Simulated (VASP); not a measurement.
# BP2 in VASP: notebook, part 2 of 2

VASP 6.6.1.

**3. Relaxation of cell and atoms, PBE**

This run uses another cell than the first one.

Input file INCAR:

```
ALGO = Normal ; EDIFF = 1E-7
EDIFFG = -0.08 ; ENCUT = 500
GGA = PE ; GGA_COMPAT = F
IBRION = 2 ; ISIF = 3
ISMEAR = 0 ; LASPH = T
LCHARG = F ; LREAL = F
LWAVE = F ; NELM = 120
NELMIN = 4 ; NSW = 36
PREC = Accurate ; SIGMA = 0.2
```

Input file KPOINTS:

```
k-points
0
Gamma
  7 7 1
```

Input file POSCAR:

```
BP2
1.0
    2.7739131700      0.0000000000      0.0000000000
   -1.3869565800      2.4022792700      0.0000000000
    0.0000000000      0.0000000000     19.1220194200
B P
2 4
Direct
    0.6666666700      0.3333333300      0.1480365500
    0.3333333300      0.6666666700      0.8519634500
    0.3333333300      0.6666666700      0.2202379400
    0.6666666700      0.3333333300      0.9242391600
    0.3333333300      0.6666666700      0.0757608400
    0.6666666700      0.3333333300      0.7797620600
```

Potentials or basis: VASP PAW PBE potentials, release 64 (B, P).

The run is started by

```bash
$ cat potpaw_PBE.64/B/POTCAR potpaw_PBE.64/P/POTCAR > POTCAR
$ mpirun -np 1 vasp_std > vasp.out
```

OUTCAR:

```text
EDIFF = 1E-7
   EDIFFG = -0.08
   ENCUT = 500
   GGA = PE
   IBRION = 2
   ISIF = 3
   ISMEAR = 0
   LASPH = T
   LREAL = F
   NELM = 120
   NELMIN = 4
   NSW = 36
   PREC = Accurate

 ion  position               nearest neighbor table
   1  0.667  0.333  0.148-   3 2.11   3 2.11   3 2.11   5 2.12   5 2.12   5 2.12
   2  0.333  0.667  0.852-   6 2.11   6 2.11   6 2.11   4 2.12   4 2.12   4 2.12
   3  0.333  0.667  0.220-   1 2.11   1 2.11   1 2.11   5 2.76
   4  0.667  0.333  0.924-   2 2.12   2 2.12   2 2.12   6 2.76
   5  0.333  0.667  0.076-   1 2.12   1 2.12   1 2.12   3 2.76
   6  0.667  0.333  0.780-   2 2.11   2 2.11   2 2.11   4 2.76

  LATTYP: Found a hexagonal cell.
 ALAT       =     2.7739131700
 C/A-ratio  =     6.8935176583

  Lattice vectors:

 A1 = (   2.7739131700,   0.0000000000,   0.0000000000)
 A2 = (  -1.3869565800,   2.4022792700,   0.0000000000)
[... 175 lines left out ...]
  -------------------------------------------------------------------------------------
  Total        7.6652847      7.6652847    -10.8262930      0.0000000      0.0000000      0.0000000
  in kB       96.3804080     96.3804077   -136.1257378      0.0000002      0.0000000      0.0000000
  external PRESSURE =      18.8783593 kB  Pullay stress =       0.0000000 kB
[... 227 lines left out ...]
--------------------------------------- Ionic step        7  -------------------------------------------

 number of electron      26.0000000 magnetization

 Free energy of the ion-electron system (eV)
  ---------------------------------------------------
  ext. energy  EPLUGINS =         0.00000000
  ---------------------------------------------------
  free energy    TOTEN  =       -32.26858281 eV

  energy without entropy =      -32.24137516  energy(sigma->0) =      -32.25497899

 E-fermi :   3.1262     XC(G=0):  -7.0526

 val. band max:        2.9314550964   @ k =   0.1429   0.0000   0.0000
 cond. band min:       3.1918106644   @ k =   0.2857   0.0000   0.0000
 fundamental gap:      0.2603555680
 Fermi energy:         3.1261759225

 k-point     1 :       0.0000    0.0000    0.0000
  band No.  band energies     occupation
      1     -13.8242      2.00000
      2     -13.7079      2.00000
      3      -9.5558      2.00000
      4      -8.9286      2.00000
      5      -3.9944      2.00000
      6      -2.2343      2.00000
[... 182 lines left out ...]
  FREE ENERGIE OF THE ION-ELECTRON SYSTEM (eV)
  ---------------------------------------------------
  free  energy   TOTEN  =       -32.2685828116 eV

  energy  without entropy=      -32.2413751597  energy(sigma->0) =      -32.25497899

 reached required accuracy - stopping structural energy minimisation
```

OSZICAR:

```text
N       E                     dE             d eps       ncg     rms          rms(c)
DAV:   1     0.126027494201E+03    0.12603E+03   -0.10561E+04   272   0.122E+03
DAV:   2    -0.224520661501E+02   -0.14848E+03   -0.14653E+03   386   0.217E+02
DAV:   3    -0.315991783906E+02   -0.91471E+01   -0.88330E+01   380   0.578E+01
[... 114 lines left out ...]
DAV:  10    -0.322685502390E+02   -0.37368E-04   -0.90252E-06   321   0.784E-03    0.316E-03
DAV:  11    -0.322685650530E+02   -0.14814E-04   -0.22374E-06   283   0.348E-03    0.124E-03
DAV:  12    -0.322685823596E+02   -0.17307E-04   -0.68630E-06   281   0.395E-03    0.125E-03
DAV:  13    -0.322685828004E+02   -0.44074E-06   -0.18420E-07   294   0.109E-03    0.244E-04
DAV:  14    -0.322685828116E+02   -0.11184E-07   -0.58778E-09   200   0.422E-04
   7 F= -.32268583E+02 E0= -.32254979E+02  d E =-.937345E-01
```

Wall time 2.3 min (1 thread of Intel Xeon 8481C, shared host); peak memory 0.23 GiB.

Results:

```
Free energy                           : -32.2686 eV
Relaxed cell                          : a = 3.045 Å, b = 3.045 Å, c = 17.234 Å, α = 90.00°, β = 90.00°, γ = 120.00°
Space group after relaxing (to 0.1 Å) : P-3m1 (No. 164)
Energy gained by relaxing             : 367.8 meV/atom
Ionic steps                           : 7
Largest force after relaxing          : 0.066 eV/Å
Band gap on the k mesh                : zero (bands 13 and 14 overlap by 5.58 eV)
```

Forces in eV/Å, atoms in the order of the input:
```
B    0.000  0.000 -0.039
B    0.000  0.000  0.039
P    0.000  0.000  0.052
P    0.000  0.000 -0.066
P    0.000  0.000  0.066
P    0.000  0.000 -0.052
```

The path:
```tsv
step	energy change (eV)	largest force (eV/Å)	pressure (GPa)	volume (Å³)
1	0.0000	2.0576	1.89	127.42
2	-2.0188	0.6432	3.19	131.11
3	-2.0525	1.5061	4.94	131.89
4	-2.1145	0.5209	4.00	131.58
5	-2.1132	0.6733	4.14	131.63
6	-2.1511	0.4424	-2.60	143.99
7	-2.2069	0.0660	0.07	138.41
```

Final structure:
```
CELL_PARAMETERS angstrom
3.04524 0.00000 0.00000
-1.52262 2.63725 0.00000
0.00000 0.00000 17.23402
ATOMIC_POSITIONS crystal
B 0.66667 0.33333 0.14858
B 0.33333 0.66667 0.85142
P 0.33333 0.66667 0.21448
P 0.66667 0.33333 0.91880
P 0.33333 0.66667 0.08120
P 0.66667 0.33333 0.78552
```

Levels at points of the mesh, in eV from the Fermi level:
| k point | band 9 | band 10 | band 11 | band 12 | band 13 | band 14 | band 15 | band 16 |
| --- | --- | --- | --- | --- | --- | --- | --- | --- |
| (0.00, 0.00, 0.00) | -1.61 | -1.57 | -1.57 | 0.19 | 3.19 | 3.26 | 3.26 | 3.45 |

Caveat: the k points lie up to 0.34 Å⁻¹ apart in the final cell, too coarse for converged energies and pressures of a metal; there is no dipole correction, which matters where the two faces differ; the relaxation moved the vacuum too, so the length across it says nothing of the material; the relaxation stopped at a loose force limit of 0.08 eV/Å, so its end isn't a converged minimum.

**4. Relaxation of cell and atoms, PBE**

Input file INCAR:

```
PREC = Accurate
ENCUT = 500
EDIFF = 1E-7
ISMEAR = 0
SIGMA = 0.2
LREAL = False
LASPH = True
NELM = 120
ALGO = Normal
ISIF = 3
LWAVE = False
LCHARG = False
GGA = PE
IBRION = 2
NSW = 36
EDIFFG = -0.08
GGA_COMPAT = False
NELMIN = 4
```

Input file KPOINTS:

```
regular mesh
0
Gamma
  7 7 5
```

Input file POSCAR:

```
BP2
1.0
    3.3064685400      0.0000000000      0.0000000000
   -1.6532342700      2.8634857500      0.0000000000
    0.0000000000      0.0000000000      4.2885144600
B P
1 2
Direct
    0.0000000000      0.0000000000      0.0000000000
    0.3333333300      0.6666666700      0.2500000000
    0.6666666700      0.3333333300      0.7500000000
```

The run is started by

```bash
$ cat potpaw_PBE.64/B/POTCAR potpaw_PBE.64/P/POTCAR > POTCAR
$ mpirun -np 1 vasp_std > vasp.out
```

Wall time 34 s (1 thread of Intel Xeon 8481C, shared host); peak memory 0.15 GiB.

Results (log left out):

```
Free energy                           : -16.1405 eV
Relaxed volume                        : 11.71 Å³/atom
Relaxed cell                          : a = 3.160 Å, b = 3.160 Å, c = 4.062 Å, α = 90.00°, β = 90.00°, γ = 120.00°
Space group after relaxing (to 0.1 Å) : P-3m1 (No. 164)
Energy gained by relaxing             : 124.2 meV/atom
Ionic steps                           : 6
Pressure after relaxing               : -0.7 GPa
Largest force after relaxing          : 0.004 eV/Å
Band gap on the k mesh                : zero (an odd number of electrons rules out a gap without spin polarisation)
```

Forces on the atoms (eV/Å):
```
B    0.000  0.000  0.000
P    0.000  0.000  0.004
P    0.000  0.000 -0.004
```

The path:
| step | energy change (eV) | largest force (eV/Å) | pressure (GPa) | volume (Å³) |
| --- | --- | --- | --- | --- |
| 1 | 0.0000 | 0.8158 | -10.25 | 40.60 |
| 2 | -0.2310 | 1.2505 | 2.38 | 35.72 |
| 3 | -0.2313 | 1.2684 | 3.12 | 35.51 |
| 4 | -0.3437 | 0.2358 | 1.66 | 34.73 |
| 5 | -0.3462 | 0.0407 | 1.65 | 34.60 |
| 6 | -0.3726 | 0.0038 | -0.75 | 35.13 |

Final structure:
```xyz
3
Lattice="3.1599 0.0000 0.0000 -1.5800 2.7366 0.0000 0.0000 0.0000 4.0622" Properties=species:S:1:pos:R:3 pbc="T T T"
B     0.0000    0.0000    0.0000
P     0.0000    1.8244    1.1551
P     1.5800    0.9122    2.9070
```

Levels at points of the mesh, in eV from the Fermi level:
| k point | band 4 | band 5 | band 6 | band 7 | band 8 | band 9 |
| --- | --- | --- | --- | --- | --- | --- |
| (0.00, 0.00, 0.00) | -0.72 | -0.72 | -0.05 | -0.05 | 3.88 | 5.33 |

Caveat: an odd number of electrons without spin polarisation forces a metal; a magnetic or distorted state may lie lower.

**5. Overview**

```tsv
task	cell	k mesh	gap on the mesh (eV)	largest force (eV/Å)
single point	a = 3.032, b = 3.032, c = 18.983 Å, angles 90.0, 90.0, 120.0°, 6 atoms, atomic positions A	7 × 7 × 1	none	0.09
relaxation of cell and atoms	relaxed from a = 2.774, b = 2.774, c = 19.122 Å, angles 90.0, 90.0, 120.0°, 6 atoms, atomic positions B	7 × 7 × 1	none	0.07
relaxation of cell and atoms	relaxed from a = 3.306, b = 3.306, c = 4.289 Å, angles 90.0, 90.0, 120.0°, 3 atoms, atomic positions C	7 × 7 × 5	none	-
```

Alike in all rows: level PBE; potentials or basis VASP PAW PBE potentials, release 64 (B, P); no spin polarisation; cutoff (eV) 500; smearing gaussian 0.2 eV.

Caveats: some runs use coarse meshes; there is no dipole correction, which matters where the two faces differ (at least some runs); the relaxation moved the vacuum too, so the length across it says nothing of the material (at least some runs); the relaxation stopped at a loose force limit of 0.08 eV/Å, so its end isn't a converged minimum (at least some runs); an odd number of electrons without spin polarisation forces a metal (at least some runs); a magnetic or distorted state may lie lower (at least some runs).

Absolute energies hang on the potentials; compare differences alone.

The gap in the log of VASP goes by the Fermi energy; the results here count the filled bands.